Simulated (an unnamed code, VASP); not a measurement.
**One calculation of Cu9O8, two programs**

```xyz
17
Lattice="2.8941 0.0000 0.0000 0.0007 5.0920 0.0000 0.0000 0.0000 26.5764" Properties=species:S:1:pos:R:3 pbc="T T T"
Cu    1.4239    2.5454    7.6152
Cu    2.8681    5.0912    8.9722
Cu    1.4181    2.5451   10.3619
Cu    2.8625    5.0910   11.8649
Cu    1.4124    2.5449   13.2882
Cu    2.8570    5.0908   14.7114
Cu    1.4067    2.5447   16.2145
Cu    2.8514    5.0905   17.6041
Cu    1.4008    2.5444   18.9611
O     1.4204    1.2088    8.9479
O     1.4211    3.8816    8.9482
O     1.4148    1.2761   11.8487
O     1.4154    3.8138   11.8489
O     1.4093    1.2759   14.7275
O     1.4099    3.8136   14.7276
O     1.4037    1.2081   17.6281
O     1.4044    3.8809   17.6284
```

Alike in both runs: functional PBEsol; k mesh 12 × 7 × 1; occupations gaussian, width 0.1 eV; no spin polarisation.

The unnamed code relaxed the structure, and its values are those at the end. VASP's run is a single point on that final structure, the one shown.

|  | VASP | unnamed code |
| --- | --- | --- |
| version | VASP 6.6.1 | unnamed code |
| potentials or method | VASP PAW PBE potentials, release 64 (Cu, O) | scalar-relativistic, plane waves, PAW |
| plane-wave cutoff (eV) | 520 | 420 |
| valence electrons in the cell | 147 | 219 |

VASP gave:

```
gap on the k mesh at the Fermi level (eV) : none
rms of the force components (eV/Å)        : 0.015
```

Question: Estimate the unnamed code's values.

Answer: gap on the k mesh at the Fermi level (eV): none; rms of the force components (eV/Å): 0.001.

VASP's potentials were made for PBE, not for PBEsol. A gap of «none» marks a metal or a gap that the smearing closes. VASP's potentials hold 147 valence electrons a cell and the unnamed code's 219, so a difference there can come from the potentials and not from the codes. The unnamed code's warnings: xc potential rough in thin density.

Run times:

- unnamed code: 6.5 min of wall time on 2 threads of an AMD EPYC 9R45 (Zen 5), started by `dft run input.yaml --threads 2 --pin off --max-ram 5120MiB --backend cpu --events-out ev --progress --plain --runs-dir out`.

Each time is that of a single run on a host shared with other jobs, which can slow it. The unnamed code's time covers its whole relaxation, of 6 steps. The unnamed code was a development build. These times show the scale of the cost.
